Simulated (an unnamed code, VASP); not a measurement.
NaZr3 in VASP and in the unnamed code

```
CELL_PARAMETERS angstrom
5.87411 0.00000 0.00000
-2.93706 5.08713 0.00000
0.00000 0.00000 4.71488
ATOMIC_POSITIONS crystal
Na 0.33333 0.66667 0.25000
Na 0.66667 0.33333 0.75000
Zr 0.83300 0.66600 0.25000
Zr 0.16700 0.83300 0.75000
Zr 0.33400 0.16700 0.25000
Zr 0.16700 0.33400 0.75000
Zr 0.83300 0.16700 0.25000
Zr 0.66600 0.83300 0.75000
```

Alike in both runs: task single point; functional PBE; k mesh 6 × 6 × 4; occupations gaussian, width 0.1 eV; no spin polarisation.

```csv
,VASP,unnamed code
version,VASP 6.6.1,unnamed code
potentials or method,"VASP PAW PBE potentials, release 64 (Na_pv, Zr_sv)","scalar-relativistic, plane waves, PAW"
plane-wave cutoff (eV),520,420
valence electrons in the cell,86,90
```

VASP gave:

* gap on the k mesh at the Fermi level (eV): none
* rms of the force components (eV/Å): 0.063

Question: Estimate the unnamed code's values.

Answer: gap on the k mesh at the Fermi level (eV): none; rms of the force components (eV/Å): 0.065.

Atom by atom the forces differ by 0.002 eV/Å (rms over components). A gap of «none» marks a metal or a gap that the smearing closes. VASP's potentials hold 86 valence electrons a cell and the unnamed code's 90, so a difference there can come from the potentials and not from the codes.

Run times:

|  | VASP | unnamed code |
| --- | --- | --- |
| wall time | not given | 8.2 s |
| run on | 1 core | 1 thread |
| processor | AMD EPYC 9R45 (Zen 5) | Arm Neoverse V2 |
| launch command | `mpirun -np 1 vasp_std > vasp.out` | `dft run input.yaml --threads 1 --pin off --max-ram 2560MiB --backend cpu --events-out ev --progress --plain --runs-dir out` |

Each run was timed once on a host shared with other jobs, which can slow it. A run may also have computed things that aren't shown. The unnamed code was a development build. These times show the scale of the cost.
